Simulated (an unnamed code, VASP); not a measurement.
# One calculation of AlP, two programs

```
Al P
1.0
     3.92631    0.00000    0.00000
    -1.96315    3.40028    0.00000
     0.00000    0.00000   17.51750
Al P
2 2
Direct
  0.33333 0.66667 0.25739
  0.50000 0.33333 0.47767
  0.66667 0.33333 0.25689
  0.83333 0.00000 0.47717
```

Alike in both runs: task single point; functional PBE; dispersion D3(BJ); k mesh 9 × 9 × 1; occupations gaussian, width 0.05 eV; no spin polarisation.

|  | VASP | unnamed code |
| --- | --- | --- |
| version | VASP 6.6.1 | unnamed code |
| potentials or method | VASP PAW PBE potentials, release 64 (Al, P), cutoff 400 eV | scalar-relativistic, plane waves, PAW |
| valence electrons in the cell | 16 | 16 |

```csv
,VASP,unnamed code,unnamed code less VASP
gap on the k mesh at the Fermi level (eV),1.94,1.94,-0.001
least direct gap on the mesh (eV),1.98,1.98,-0.001
rms of the force components (eV/Å),0.075,0.075,+0.0002
```

Time and hardware:

- unnamed code: 15 s of wall time on 1 thread of an Arm Neoverse V1, started by `dft run input.yaml --threads 1 --pin off --max-ram 3072MiB --backend cpu --events-out ev --progress --plain --runs-dir out`.

Each time is that of a single run on a host shared with other jobs, which can slow it. A run may also have computed things that aren't shown. The unnamed code was a development build.
